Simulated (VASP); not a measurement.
# SiGe in VASP: further runs, part 2 of 2

VASP 6.6.1.

### 3 Single point, PBE+D3(BJ) (layers slid over each other)

Contents of INCAR:

```
  PREC = Accurate
  ENCUT = 410
  EDIFF = 1E-6
  ISMEAR = 0
  SIGMA = 0.1
  LREAL = F
  LASPH = T
  NELM = 120
  ALGO = Normal
  ISIF = 2
  LWAVE = F
  LCHARG = F
  LDIPOL = T
  IDIPOL = 3
  DIPOL = 0.5 0.5 0.380
  GGA = PE
  IVDW = 12
  NBANDS = 26
  GGA_COMPAT = F
  NELMDL = -8
```

Contents of KPOINTS:

```
regular mesh
0
Gamma
  9 9 1
```

Contents of POSCAR:

```
SiGe
1.0
    3.9206516688      0.0000000000      0.0000000000
   -1.9603258344      3.3953839446      0.0000000000
    0.0000000000      0.0000000000     18.6760188852
Si Ge
2 2
Direct
    0.3333333333      0.6666666667      0.2724354411
    0.1666666667      1.3333333333      0.5180985811
    0.6666666667      0.3333333333      0.2409507094
    0.5000000000      1.0000000000      0.4866138495
```

Potentials or basis: VASP PAW PBE potentials, release 64 (Si, Ge_d).

On the command line:

```
cat potpaw_PBE.64/Si/POTCAR potpaw_PBE.64/Ge_d/POTCAR > POTCAR
mpirun -np 1 vasp_std > vasp.out
```

OUTCAR:

```text
PREC = Accurate
   ENCUT = 410
   EDIFF = 1E-6
   ISMEAR = 0
   LREAL = F
   LASPH = T
   NELM = 120
   ISIF = 2
   GGA = PE
   IVDW = 12
   NELMDL = -8
 IVDW          = 12

 ion  position               nearest neighbor table
   1  0.333  0.667  0.272-   3 2.34   3 2.34   3 2.34
   2  0.167  0.333  0.518-   4 2.34   4 2.34   4 2.34
   3  0.667  0.333  0.241-   1 2.34   1 2.34   1 2.34
   4  0.500  0.000  0.487-   2 2.34   2 2.34   2 2.34

  LATTYP: Found a hexagonal cell.
 ALAT       =     3.9206516688
 C/A-ratio  =     4.7634986382

  Lattice vectors:

 A1 = (   3.9206516688,   0.0000000000,   0.0000000000)
 A2 = (  -1.9603258344,   3.3953839446,   0.0000000000)
 A3 = (   0.0000000000,   0.0000000000,  18.6760188852)

Analysis of symmetry for initial positions (statically):
=====================================================================
 Subroutine PRICEL returns:
 Original cell was already a primitive cell.

 Routine SETGRP: Setting up the symmetry group for a
 hexagonal supercell.

 Subroutine GETGRP returns: Found  2 space group operations
 (whereof  2 operations were pure point group operations)
 out of a pool of 24 trial point group operations.

The static configuration has the point symmetry C_1h.

Analysis of symmetry for dynamics (positions and initial velocities):
=====================================================================
 Subroutine PRICEL returns:
 Original cell was already a primitive cell.

 Routine SETGRP: Setting up the symmetry group for a
 hexagonal supercell.

 Subroutine GETGRP returns: Found  2 space group operations
 (whereof  2 operations were pure point group operations)
 out of a pool of 24 trial point group operations.

The dynamic configuration has the point symmetry C_1h.

 Subroutine INISYM returns: Found  2 space group operations
 (whereof  2 operations are pure point group operations),
 and found     1 'primitive' translations

----------------------------------------------------------------------------------------

                                     Primitive cell

  volume of cell :     248.6174

  direct lattice vectors                    reciprocal lattice vectors
     3.920651669  0.000000000  0.000000000     0.255059639  0.147258751  0.000000000
    -1.960325834  3.395383945  0.000000000     0.000000000  0.294517503  0.000000000
     0.000000000  0.000000000 18.676018885     0.000000000  0.000000000  0.053544602

  length of vectors
     3.920651669  3.920651669 18.676018885     0.294517503  0.294517503  0.053544602

  position of ions in fractional coordinates (direct lattice)
     0.333333333  0.666666667  0.272435441
     0.166666667  0.333333333  0.518098581
     0.666666667  0.333333333  0.240950709
     0.500000000  0.000000000  0.486613850

  ion indices of the primitive-cell ions
   primitive index   ion index
                 1           1
                 2           2
                 3           3
                 4           4

----------------------------------------------------------------------------------------

 KPOINTS: regular mesh

Automatic generation of k-mesh.
 Grid dimensions read from file:
[... 27 lines left out ...]
  0.333333  0.000000  0.000000      4.000000
[... 16 lines left out ...]
 -0.222222 -0.444444  0.000000      4.000000
  0.444444  0.333333  0.000000      4.000000
   k-points           NKPTS =     25   k-points in BZ     NKDIM =     25   number of bands    NBANDS=     26
   number of dos      NEDOS =    301   number of ions     NIONS =      4
   total plane-waves  NPLWV =  98784
   dimension x,y,z NGX =    28 NGY =   28 NGZ =  126
   dimension x,y,z NGXF=    56 NGYF=   56 NGZF=  252
   ions per type =               2   2
   NGX,Y,Z   is equivalent  to a cutoff of  11.87, 11.87, 11.22 a.u.
   NGXF,Y,Z  is equivalent  to a cutoff of  23.75, 23.75, 22.43 a.u.
 SYSTEM =  unknown system
   PREC   = accura    normal or accurate (medium, high low for compatibility)
   ISTART =      0    job   : 0-new  1-cont  2-samecut
   ICHARG =      2    charge: 1-file 2-atom 10-const
   ISPIN  =      1    spin polarized calculation?
   LNONCOLLINEAR =      F non collinear calculations
   LSORBIT =      F    spin-orbit coupling
   LASPH  =      T    aspherical Exc in radial PAW
   ENCUT  =  410.0 eV  30.13 Ry    5.49 a.u.   6.47  6.47 30.83*2*pi/ulx,y,z
   NELM   =    120;   NELMIN=  2; NELMDL= -8     # of ELM steps
   EDIFF  = 0.1E-05   stopping-criterion for ELM
   LREAL  =      F    real-space projection
   EDIFFG = 0.1E-04   stopping-criterion for IOM
   NSW    =      0    number of steps for IOM
   IBRION =     -1    ionic relax: 0-MD 1-quasi-New 2-CG
   NFREE  =      0    steps in history (QN), initial steepest desc. (CG)
   ISIF   =      2    stress and relaxation
   ISYM   =      2    0-nonsym 1-usesym 2-fastsym
   POTIM  = 0.5000    time-step for ionic-motion
   TEBEG  =    0.0;   TEEND  =   0.0 temperature during run
   PSTRESS=    0.0 pullay stress
   NELECT =      36.0000    total number of electrons
   NUPDOWN=      -1.0000    fix difference up-down
   EMIN   =  10.00;   EMAX   =-10.00  energy-range for DOS
   EFERMI =   0.00;   METHOD = LEGACY
   ISMEAR =     0;   SIGMA  =   0.10  broadening in eV -4-tet -1-fermi 0-gaus
   EFERMI_NEDOS =   21; number of points for ismear=-14 and -15
   IALGO  =     38    algorithm
   IMIX   =      4    mixing-type and parameters
     AMIX     =   0.40;   BMIX     =  1.00
     AMIX_MAG =   1.60;   BMIX_MAG =  1.00
  volume/ion in A,a.u.               =      62.15       419.44
  Fermi-wavevector in a.u.,A,eV,Ry     =   0.859670  1.624541 10.055151  0.739033
  Thomas-Fermi vector in A             =   1.977060
   LORBIT       =      0    0 simple, 1 ext, 2 COOP (PROOUT), +10 PAW based schemes
   GGA     = PE    functional components
   LHFCALC =     F    Hartree Fock is set to
   AEXX    =    0.0000 exact exchange contribution
   IVDW    =    12    specifies the selected vdW correction
   LEPSILON=     F    determine dielectric tensor
   LRPA    =     F    only Hartree local field effects (RPA)
 non-spin polarized calculation
 Gauss-broadening in eV      SIGMA  =   0.10
  energy-cutoff  :      410.00
  volume of cell :      248.62
 maximum number of plane-waves:      4741
 NGX is ok and might be reduce to    28
   NGX = 13   NGY = 13   NGZ = 61

 dipolmoment           0.000000      0.000000     -0.001568 electrons x Angstroem

 number of electron      35.9999997 magnetization

 dipolmoment           0.000000      0.000000      0.008989 electrons x Angstroem

 Free energy of the ion-electron system (eV)
  ---------------------------------------------------
  ext. energy  EPLUGINS =         0.00000000
  ---------------------------------------------------
  free energy    TOTEN  =       -17.57758992 eV

  energy without entropy =      -17.57725368  energy(sigma->0) =      -17.57742180

 E-fermi :  -1.1695     XC(G=0):  -4.3453

 val. band max:       -1.3149503260   @ k =   0.3333   0.3333   0.0000
 cond. band min:      -1.0241092421   @ k =   0.3333   0.3333   0.0000
 fundamental gap:      0.2908410839
 Fermi energy:        -1.1695319144

 k-point     1 :       0.0000    0.0000    0.0000
  band No.  band energies     occupation
      1     -25.5636      2.00000
      2     -25.5595      2.00000
      3     -25.5309      2.00000
      4     -25.5304      2.00000
      5     -25.5287      2.00000
      6     -25.5280      2.00000
[... 685 lines left out ...]
     25       4.6270      0.00000
     26       5.4239      0.00000

 [... further k-points ...]

------------------------ aborting loop because EDIFF is reached ----------------------------------------

 vacuum level on the upper side and lower side of the slab       (xc-potential included)        -0.067        -0.153

 Edisp (eV)   -0.87308

 E8    (eV) :    -0.3849

  FORCE on cell =-STRESS in cart. coord.  units (eV):
  Direction    XX          YY          ZZ          XY          YZ          ZX
  --------------------------------------------------------------------------------------
  -------------------------------------------------------------------------------------
  Total      -0.28172    -0.26320    -0.93364     0.00000    -0.19169     0.00000
  in kB      -1.81550    -1.69617    -6.01673     0.00000    -1.23534     0.00000
  external pressure =       -3.18 kB  Pullay stress =        0.00 kB

 VOLUME and BASIS-vectors are now :
 -----------------------------------------------------------------------------
  energy-cutoff  :      410.00
  volume of cell :      248.62
      direct lattice vectors                 reciprocal lattice vectors
     3.920651669  0.000000000  0.000000000     0.255059639  0.147258751  0.000000000
    -1.960325834  3.395383945  0.000000000     0.000000000  0.294517503  0.000000000
     0.000000000  0.000000000 18.676018885     0.000000000  0.000000000  0.053544602

 POSITION                                       TOTAL-FORCE (eV/Angst)
 -----------------------------------------------------------------------------------
     -0.00000      2.26359      5.08801         0.000000      0.030293      0.159527
      0.00000      1.13179      9.67602         0.000000     -0.007252     -0.036008
      1.96033      1.13179      4.50000         0.000000      0.014433      0.030952
      1.96033      0.00000      9.08801        -0.000000     -0.037474     -0.154471
 -----------------------------------------------------------------------------------
    total drift:                               -0.000003      0.000042      0.004205

  FREE ENERGIE OF THE ION-ELECTRON SYSTEM (eV)
  ---------------------------------------------------
  free  energy   TOTEN  =       -18.4506664285 eV

  energy  without entropy=      -18.4503301827  energy(sigma->0) =      -18.45049831

 vacuum level on the upper side and lower side of the slab         3.357         3.302
```

stdout:

```text
POSCAR found type information on POSCAR SiGe
 POSCAR found :  2 types and       4 ions
 scaLAPACK will be used
 LDA part: xc-table for (Slater+PW92), standard interpolation
 POSCAR, INCAR and KPOINTS ok, starting setup
 FFT: planning ... GRIDC
 FFT: planning ... GRID_SOFT
 FFT: planning ... GRID
 WAVECAR not read
 entering main loop
```

Wall time 5.9 min (1 thread of Intel Xeon 8259CL, shared host); peak memory 0.36 GiB.

What came out:

```yaml
Free_energy: -18.4507 eV
Largest_force: 0.162 eV/Å
Band_gap_on_the_k_mesh: 0.29 eV
Dispersion_energy_per_atom: -0.218 eV
```

Forces on the atoms (eV/Å):
```
Si   0.000  0.030  0.160
Si   0.000 -0.007 -0.036
Ge   0.000  0.014  0.031
Ge   0.000 -0.037 -0.154
```

Caveat: the cell differs from its parent crystal (layers slid over each other); semilocal functionals underestimate gaps, and a narrow one can read as zero.

### 4 Single point, PBE+D3(BJ) (layers slid over each other)

Contents of INCAR:

```
SYSTEM = SiGe
PREC = Accurate
ENCUT = 410
EDIFF = 1E-6
ISMEAR = 0
SIGMA = 0.1
LREAL = .FALSE.
LASPH = .TRUE.
NELM = 120
ALGO = Normal
ISIF = 2
LWAVE = .FALSE.
LCHARG = .TRUE.
LDIPOL = .TRUE.
IDIPOL = 3
DIPOL = 0.5 0.5 0.380
GGA = PE
IVDW = 12
LELF = .TRUE.
LVHAR = .TRUE.
LVACPOTAV = .TRUE.
NBANDS = 26
GGA_COMPAT = .FALSE.
NELMDL = -8
```

Contents of KPOINTS:

```
regular mesh
0
G
  9 9 1
  0 0 0
```

Contents of POSCAR:

```
SiGe
1.0
    3.9206516688      0.0000000000      0.0000000000
   -1.9603258344      3.3953839446      0.0000000000
    0.0000000000      0.0000000000     18.6760188852
Si Ge
2 2
Direct
    0.3333333333      0.6666666667      0.2724354411
    0.3333333333      1.1666666667      0.5180985811
    0.6666666667      0.3333333333      0.2409507094
    0.6666666667      0.8333333333      0.4866138495
```

On the command line:

```
cat potpaw_PBE.64/Si/POTCAR potpaw_PBE.64/Ge_d/POTCAR > POTCAR
mpirun -np 1 vasp_std > vasp.out
```

Run time: 5.8 min. Hardware: 1 thread of Intel Xeon 8259CL, shared host; peak memory 0.36 GiB.

It converged, with:

```yaml
Free_energy: -18.4535 eV
Largest_force: 0.166 eV/Å
Band_gap_on_the_k_mesh: 0.16 eV
Dispersion_energy_per_atom: -0.218 eV
```

Forces on the atoms (eV/Å):
```
Si   0.030  0.017  0.162
Si   0.003  0.002 -0.042
Ge   0.001  0.001  0.037
Ge  -0.034 -0.020 -0.158
```

Levels at points of the mesh, in eV from the valence-band top:
```tsv
k point	band 15	band 16	band 17	band 18	band 19	band 20	band 21	band 22
(0.00, 0.00, 0.00)	-0.73	-0.72	-0.70	-0.68	1.35	1.38	2.18	3.46
```

Caveat: the cell differs from its parent crystal (layers slid over each other); semilocal functionals underestimate gaps, and a narrow one can read as zero.

### 5 Summary

```tsv
cell	gap on the mesh (eV)	largest force (eV/Å)
as given, atomic positions A	0.46	0.12
as given, atomic positions B	0.29	0.16
as given, atomic positions C	0.16	0.17
```

Alike in all rows: task single point; level PBE+D3(BJ); potentials or basis VASP PAW PBE potentials, release 64 (Si, Ge_d); no spin polarisation; k mesh 9 × 9 × 1; cutoff (eV) 410; smearing gaussian 0.1 eV.

Caveats: semilocal functionals underestimate gaps, and a narrow one can read as zero.

Total energies depend on the potentials used, so only differences within one code and one set of settings carry meaning.
